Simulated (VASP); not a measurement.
Input of a VASP 6.6.1 run:

Contents of INCAR:

```
SYSTEM = Hg
PREC = Accurate
ENCUT = 520
EDIFF = 1E-6
ISMEAR = 0
SIGMA = 0.1
LREAL = .False.
LASPH = .True.
NELM = 100
ALGO = Fast
ISIF = 2
LWAVE = .False.
LCHARG = .False.
GGA = PE
NBANDS = 12
```

File KPOINTS:

```
Automatic mesh
0
Gamma
  16 16 16
  0 0 0
```

File POSCAR:

```
Hg
1.0
   -2.1305440330      2.1305440330      1.8282105152
    2.1305440330     -2.1305440330      1.8282105152
    2.1305440330      2.1305440330     -1.8282105152
Hg
1
Direct
    0.0000000000      0.0000000000      0.0000000000
```

Potentials or basis: VASP PAW PBE potentials, release 64 (Hg).

Command:

```console
$ cat potpaw_PBE.64/Hg/POTCAR > POTCAR
$ mpirun -np 1 vasp_std > vasp.out
```

Task: Estimate the pressure.

Result: -0.4 GPa.

Task: What does it give for the band gap on the k mesh?

Result: Zero (bands 6 and 7 overlap by 1.06 eV).

Stress tensor (GPa, compression positive):
```
-0.52  0.00  0.00
 0.00 -0.52  0.00
 0.00  0.00 -0.31
```

Caveat: the cell differs from its parent crystal (strained); spin-orbit coupling is left out, which moves the levels of the heavy elements.

Time and hardware: the PBE single point behind this took 87 s of wall time on one MPI rank of Intel Xeon Platinum 8259CL (Skylake/Cascade Lake). The host was shared, so the time is rough.
